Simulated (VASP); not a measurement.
Here is a VASP 6.6.1 calculation.

Contents of INCAR:

```
ALGO = Normal
DIPOL = 0.5 0.5 0.516
EDIFF = 1E-6
ENCUT = 420
GGA = PS
GGA_COMPAT = False
IDIPOL = 3
ISIF = 2
ISMEAR = 0
IVDW = 13
LASPH = True
LCHARG = False
LDIPOL = True
LREAL = False
LWAVE = False
NBANDS = 25
NELM = 120
NELMDL = -8
PREC = Accurate
SIGMA = 0.04
```

The input KPOINTS:

```
k-points
0
Gamma
  12 12 1
```

Contents of POSCAR:

```
BAsWSe2
1.0
    3.2499137786      0.0000000000      0.0000000000
   -1.6249568893      2.8145078924      0.0000000000
    0.0000000000      0.0000000000     21.5600000000
Se W B As
2 1 1 1
Direct
    0.6666666667      0.3333333333      0.3476177722
    0.6666666667      0.3333333333      0.5032898285
    0.3333333333      0.6666666667      0.4254450672
    0.3333333333      0.6666666667      0.6546547188
    0.0000000000      0.0000000000      0.6506252664
```

Potentials or basis: VASP PAW PBE potentials, release 64 (Se, W_sv, B, As).

The run is started by

```console
$ cat potpaw_PBE.64/Se/POTCAR potpaw_PBE.64/W_sv/POTCAR potpaw_PBE.64/B/POTCAR potpaw_PBE.64/As/POTCAR > POTCAR
$ mpirun -np 1 vasp_std > vasp.out
```

(1) What does it give for the dispersion energy per atom?

(2) Predict the band gap on the k mesh.

Answers

(1) -0.197 eV.

(2) 0.48 eV.

Caveat: spin-orbit coupling is left out, which moves the levels of the heavy elements.

Run time: the PBEsol+D4 single point behind this (5 atoms in its input) needed 2.8 min on one MPI rank of Intel Xeon 8259CL. The host was shared with other jobs.
